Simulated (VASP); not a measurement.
# CmAs (R-3m) in VASP: further runs

Runs on CmAs. Level: PBEsol. Tasks: single point, relaxation of shape and atoms at fixed volume.

All numbers are computed with VASP 6.6.1; they aren't measurements. Logs are shortened: lines on timing, memory, paths and dates and some standing lists are left out, and cuts for length are marked.

## Step 1: The cell of the first run

The typed cell holds 2 atoms: a = 4.114 Å, b = 4.114 Å, c = 4.114 Å, α = 60.02°, β = 60.02°, γ = 60.02°.

## Step 2: Single point, PBEsol, collinear spin

File INCAR:

```
SYSTEM = CmAs
ALGO = Normal
EDIFF = 1E-6
ENCUT = 520
GGA = PS
ISIF = 2
ISMEAR = 0
ISPIN = 2
LASPH = .TRUE.
LCHARG = .FALSE.
LMAXMIX = 6
LORBIT = 11
LREAL = .FALSE.
LWAVE = .FALSE.
MAGMOM = 7.32 0
NBANDS = 22
NELM = 150
PREC = Accurate
SIGMA = 0.05
```

File KPOINTS:

```
k-points
0
G
  10 10 10
  0 0 0
```

File POSCAR:

```
CmAs
1.0
    2.0578044366      1.1880739454      3.3588831957
   -2.0578044366      1.1880739454      3.3588831957
    0.0000000000     -2.3761478908      3.3588831957
Cm As
1 1
Direct
    0.5000000000      0.5000000000      0.5000000000
    0.0000000000      0.0000000000      0.0000000000
```

Potentials or basis: VASP PAW PBE potentials, release 64 (Cm, As).

Started as:

```bash
cat potpaw_PBE.64/Cm/POTCAR potpaw_PBE.64/As/POTCAR > POTCAR
mpirun -np 1 vasp_std > vasp.out
```

OUTCAR:

```text
SYSTEM = CmAs
   EDIFF = 1E-6
   ENCUT = 520
   GGA = PS
   ISIF = 2
   ISMEAR = 0
   ISPIN = 2
   LASPH = .TRUE.
   LORBIT = 11
   LREAL = .FALSE.
   NELM = 150
   PREC = Accurate

 ion  position               nearest neighbor table
   1  0.500  0.500  0.500-   2 2.91   2 2.91   2 2.91   2 2.91   2 2.91   2 2.91
   2  0.000  0.000  0.000-   1 2.91   1 2.91   1 2.91   1 2.91   1 2.91   1 2.91

  LATTYP: Found a trigonal (rhomboedric) cell.
 ALAT       =     4.1143863602
 COS(alpha) =     0.4997028246

  Lattice vectors:

 A1 = (   2.0578044366,   1.1880739454,   3.3588831957)
 A2 = (  -2.0578044366,   1.1880739454,   3.3588831957)
 A3 = (   0.0000000000,  -2.3761478908,   3.3588831957)

Analysis of symmetry for initial positions (statically):
=====================================================================
 Subroutine PRICEL returns:
 Original cell was already a primitive cell.

 Routine SETGRP: Setting up the symmetry group for a
 trigonal (rhombohedral) supercell.

 Subroutine GETGRP returns: Found 12 space group operations
 (whereof 12 operations were pure point group operations)
 out of a pool of 12 trial point group operations.

The static configuration has the point symmetry D_3d.

Analysis of symmetry for dynamics (positions and initial velocities):
=====================================================================
 Subroutine PRICEL returns:
 Original cell was already a primitive cell.

 Routine SETGRP: Setting up the symmetry group for a
 trigonal (rhombohedral) supercell.

 Subroutine GETGRP returns: Found 12 space group operations
 (whereof 12 operations were pure point group operations)
 out of a pool of 12 trial point group operations.

The dynamic configuration has the point symmetry D_3d.

Analysis of structural, dynamic, and magnetic symmetry:
=====================================================================
 Subroutine PRICEL returns:
 Original cell was already a primitive cell.

 Routine SETGRP: Setting up the symmetry group for a
 trigonal (rhombohedral) supercell.

 Subroutine GETGRP returns: Found 12 space group operations
 (whereof 12 operations were pure point group operations)
 out of a pool of 12 trial point group operations.

The overall configuration has the point symmetry D_3d.

 Subroutine INISYM returns: Found 12 space group operations
 (whereof 12 operations are pure point group operations),
 and found     1 'primitive' translations

----------------------------------------------------------------------------------------

                                     Primitive cell

  volume of cell :      49.2713

  direct lattice vectors                    reciprocal lattice vectors
     2.057804437  1.188073945  3.358883196     0.242977414  0.140283075  0.099239335
    -2.057804437  1.188073945  3.358883196    -0.242977414  0.140283075  0.099239335
     0.000000000 -2.376147891  3.358883196     0.000000000 -0.280566150  0.099239335

  length of vectors
     4.114386360  4.114386360  4.114386360     0.297600085  0.297600085  0.297600085

  position of ions in fractional coordinates (direct lattice)
     0.500000000  0.500000000  0.500000000
     0.000000000  0.000000000  0.000000000

  ion indices of the primitive-cell ions
   primitive index   ion index
                 1           1
                 2           2

----------------------------------------------------------------------------------------

 KPOINTS: k-points

Automatic generation of k-mesh.
 Grid dimensions read from file:
 generate k-points for:   10   10   10

 Generating k-lattice:

  Cartesian coordinates                     Fractional coordinates (reciprocal lattice)
     0.024297741  0.014028308  0.009923933     0.100000000  0.000000000  0.000000000
    -0.024297741  0.014028308  0.009923933     0.000000000  0.100000000  0.000000000
     0.000000000 -0.028056615  0.009923933     0.000000000  0.000000000  0.100000000

  Length of vectors
     0.029760008  0.029760008  0.029760008

  Shift w.r.t. Gamma in fractional coordinates (k-lattice)
     0.000000000  0.000000000  0.000000000

 Subroutine IBZKPT returns following result:
 ===========================================

 Found    116 irreducible k-points:

 Following reciprocal coordinates:
            Coordinates               Weight
  0.000000  0.000000  0.000000      1.000000
  0.100000 -0.000000 -0.000000      6.000000
  0.200000 -0.000000 -0.000000      6.000000
  0.300000  0.000000 -0.000000      6.000000
  0.400000 -0.000000 -0.000000      6.000000
  0.500000 -0.000000  0.000000      3.000000
[... 16 lines left out ...]
  0.300000  0.300000  0.000000      6.000000
  0.400000  0.300000 -0.000000     12.000000
 [... further k-points ...]
   k-points           NKPTS =    116   k-points in BZ     NKDIM =    116   number of bands    NBANDS=     22
   number of dos      NEDOS =    301   number of ions     NIONS =      2
   total plane-waves  NPLWV =  32768
   dimension x,y,z NGX =    32 NGY =   32 NGZ =   32
   dimension x,y,z NGXF=    64 NGYF=   64 NGZF=   64
   ions per type =               1   1
   NGX,Y,Z   is equivalent  to a cutoff of  12.93, 12.93, 12.93 a.u.
   NGXF,Y,Z  is equivalent  to a cutoff of  25.86, 25.86, 25.86 a.u.
 SYSTEM =  CmAs
   PREC   = accura    normal or accurate (medium, high low for compatibility)
   ISTART =      0    job   : 0-new  1-cont  2-samecut
   ICHARG =      2    charge: 1-file 2-atom 10-const
   ISPIN  =      2    spin polarized calculation?
   LNONCOLLINEAR =      F non collinear calculations
   LSORBIT =      F    spin-orbit coupling
   LASPH  =      T    aspherical Exc in radial PAW
   ENCUT  =  520.0 eV  38.22 Ry    6.18 a.u.   7.65  7.65  7.65*2*pi/ulx,y,z
   NELM   =    150;   NELMIN=  2; NELMDL= -5     # of ELM steps
   EDIFF  = 0.1E-05   stopping-criterion for ELM
   LREAL  =      F    real-space projection
   EDIFFG = 0.1E-04   stopping-criterion for IOM
   NSW    =      0    number of steps for IOM
   IBRION =     -1    ionic relax: 0-MD 1-quasi-New 2-CG
   NFREE  =      0    steps in history (QN), initial steepest desc. (CG)
   ISIF   =      2    stress and relaxation
   ISYM   =      2    0-nonsym 1-usesym 2-fastsym
   POTIM  = 0.5000    time-step for ionic-motion
   TEBEG  =    0.0;   TEEND  =   0.0 temperature during run
   PSTRESS=    0.0 pullay stress
   NELECT =      23.0000    total number of electrons
   NUPDOWN=      -1.0000    fix difference up-down
   EMIN   =  10.00;   EMAX   =-10.00  energy-range for DOS
[... 5 lines left out ...]
     AMIX     =   0.40;   BMIX     =  1.00
     AMIX_MAG =   1.60;   BMIX_MAG =  1.00
  volume/ion in A,a.u.               =      24.64       166.25
  Fermi-wavevector in a.u.,A,eV,Ry     =   1.269949  2.399855 21.943066  1.612770
  Thomas-Fermi vector in A             =   2.402963
   LORBIT       =     11    0 simple, 1 ext, 2 COOP (PROOUT), +10 PAW based schemes
   GGA     = PS    functional components
   LHFCALC =     F    Hartree Fock is set to
   AEXX    =    0.0000 exact exchange contribution
   IVDW    =     0    specifies the selected vdW correction
   LEPSILON=     F    determine dielectric tensor
   LRPA    =     F    only Hartree local field effects (RPA)
 spin polarized calculation
 Gauss-broadening in eV      SIGMA  =   0.05
  energy-cutoff  :      520.00
  volume of cell :       49.27
 maximum number of plane-waves:      1363
   NGX = 15   NGY = 15   NGZ = 15

 number of electron      22.9999999 magnetization       6.9297702

 Free energy of the ion-electron system (eV)
  ---------------------------------------------------
  ext. energy  EPLUGINS =         0.00000000
  ---------------------------------------------------
  free energy    TOTEN  =       -25.87990756 eV

  energy without entropy =      -25.87953977  energy(sigma->0) =      -25.87972366

 E-fermi :   7.7820     XC(G=0): -10.8959

 val. band max:        7.7560560414   @ k =   0.2000   0.2000  -0.0000
 cond. band min:       7.7992014483   @ k =   0.3000   0.3000   0.0000
 fundamental gap:      0.0431454069
 Fermi energy:         7.7820307555

 spin component 1

 k-point     1 :       0.0000    0.0000    0.0000
  band No.  band energies     occupation
      1     -43.9930      1.00000
      2     -13.7068      1.00000
      3     -13.7068      1.00000
      4     -13.7065      1.00000
      5      -3.6239      1.00000
      6       4.7627      1.00000
[... 14 lines left out ...]
     21      10.5053      0.00000
     22      15.6118      0.00000

 k-point     2 :       0.1000   -0.0000   -0.0000
  band No.  band energies     occupation
      1     -43.9923      1.00000
      2     -13.7475      1.00000
      3     -13.7096      1.00000
      4     -13.7093      1.00000
      5      -3.4730      1.00000
      6       4.6787      1.00000
[... 14 lines left out ...]
     21      11.5554      0.00000
     22      16.0370      0.00000

 k-point     3 :       0.2000   -0.0000   -0.0000
  band No.  band energies     occupation
      1     -43.9905      1.00000
      2     -13.8515      1.00000
      3     -13.7170      1.00000
      4     -13.7168      1.00000
      5      -3.0569      1.00000
      6       4.3697      1.00000
[... 14 lines left out ...]
     21      13.1967      0.00000
     22      17.0614      0.00000
[... 476 lines left out ...]
 k-point    23 :       0.3000    0.3000    0.0000
  band No.  band energies     occupation
      1     -43.9867      1.00000
      2     -13.9303      1.00000
      3     -13.7892      1.00000
      4     -13.7889      1.00000
      5      -2.6381      1.00000
      6       4.2036      1.00000
[... 14 lines left out ...]
     21      15.7262      0.00000
     22      18.2761      0.00000

 k-point    24 :       0.4000    0.3000   -0.0000
  band No.  band energies     occupation
      1     -43.9852      1.00000
      2     -13.9754      1.00000
      3     -13.8128      1.00000
      4     -13.8015      1.00000
      5      -2.5024      1.00000
      6       4.3492      1.00000
[... 14 lines left out ...]
     21      14.5096      0.00000
     22      17.8533      0.00000

 [... further k-points ...]

 spin component 2

 k-point     1 :       0.0000    0.0000    0.0000
  band No.  band energies     occupation
      1     -40.3710      1.00000
      2     -11.0537      1.00000
      3     -11.0537      1.00000
      4     -11.0533      1.00000
      5      -3.5404      1.00000
      6       6.9721      1.00000
[... 14 lines left out ...]
     21      11.0282      0.00000
     22      16.3907      0.00000

 k-point     2 :       0.1000   -0.0000   -0.0000
  band No.  band energies     occupation
      1     -40.3700      1.00000
      2     -11.1157      1.00000
      3     -11.0570      1.00000
      4     -11.0567      1.00000
      5      -3.3750      1.00000
      6       6.4890      1.00000
[... 14 lines left out ...]
     21      12.1032      0.00000
     22      16.8126      0.00000

 k-point     3 :       0.2000   -0.0000   -0.0000
  band No.  band energies     occupation
      1     -40.3675      1.00000
      2     -11.2705      1.00000
      3     -11.0658      1.00000
      4     -11.0655      1.00000
      5      -2.9272      1.00000
      6       5.4207      1.00000
[... 14 lines left out ...]
     21      13.6476      0.00000
     22      17.9269      0.00000
[... 476 lines left out ...]
 k-point    23 :       0.3000    0.3000    0.0000
  band No.  band energies     occupation
      1     -40.3622      1.00000
      2     -11.3719      1.00000
      3     -11.1643      1.00000
      4     -11.1640      1.00000
      5      -2.5520      1.00000
      6       4.6873      1.00000
[... 14 lines left out ...]
     21      16.7050      0.00000
     22      19.0055      0.00000

 k-point    24 :       0.4000    0.3000   -0.0000
  band No.  band energies     occupation
      1     -40.3603      1.00000
      2     -11.4302      1.00000
      3     -11.1964      1.00000
      4     -11.1805      1.00000
      5      -2.4412      1.00000
      6       4.8364      1.00000
[... 14 lines left out ...]
     21      15.5483      0.00000
     22      18.5430      0.00000

 [... further k-points ...]
[... 5 lines left out ...]
  --------------------------------------------------------------------------------------
  -------------------------------------------------------------------------------------
  Total       -0.1577473     -0.1577473     -0.1494561      0.0000000      0.0000000     -0.0000000
  in kB       -5.1295438     -5.1295438     -4.8599359      0.0000000      0.0000000     -0.0000000
  external PRESSURE =      -5.0396745 kB  Pullay stress =       0.0000000 kB

 VOLUME and BASIS-vectors are now :
 -----------------------------------------------------------------------------
  energy-cutoff  :      520.00
  volume of cell :       49.27
      direct lattice vectors                 reciprocal lattice vectors
     2.057804437  1.188073945  3.358883196     0.242977414  0.140283075  0.099239335
    -2.057804437  1.188073945  3.358883196    -0.242977414  0.140283075  0.099239335
     0.000000000 -2.376147891  3.358883196     0.000000000 -0.280566150  0.099239335

 POSITION                                       TOTAL-FORCE (eV/Angst)
 -----------------------------------------------------------------------------------
      0.00000      0.00000      5.03832        -0.000000      0.000000      0.000000
      0.00000      0.00000      0.00000         0.000000     -0.000000     -0.000000
 -----------------------------------------------------------------------------------
    total drift:                               -0.000000      0.000000     -0.000000

  FREE ENERGIE OF THE ION-ELECTRON SYSTEM (eV)
  ---------------------------------------------------
  free  energy   TOTEN  =       -25.8799075555 eV

  energy  without entropy=      -25.8795397716  energy(sigma->0) =      -25.87972366

 total charge

# of ion       s       p       d       f       tot
--------------------------------------------------
    1        2.159   6.236   0.797   6.972  16.164
    2        1.214   1.643   0.023   0.000   2.880
--------------------------------------------------
tot          3.373   7.879   0.820   6.972  19.044

 magnetization (x)

# of ion       s       p       d       f       tot
--------------------------------------------------
    1        0.017  -0.100   0.165   6.626   6.708
    2       -0.012  -0.090   0.010   0.000  -0.091
--------------------------------------------------
tot          0.006  -0.190   0.175   6.626   6.617
```

Wall time 5 min (1 thread of Intel Xeon Platinum 8259CL at 2.50GHz (Skylake/Cascade Lake), shared host); peak memory 0.38 GiB.

Results:

```
Free energy                                           : -25.8799 eV
Pressure                                              : -0.5 GPa
Net moment                                            : 6.93 μB per cell
Site moments                                          : Cm +6.71; As -0.09 μB
Valence electrons inside the program's atomic spheres : Cm 16.16; As 2.88
```

Caveat: the magnetic or orbital state may not be the lowest; the PAW data sets were made with another functional, which shifts forces and pressure a little; spin-orbit coupling is left out, which moves the levels of the heavy elements.

[end of part 1 of 3]
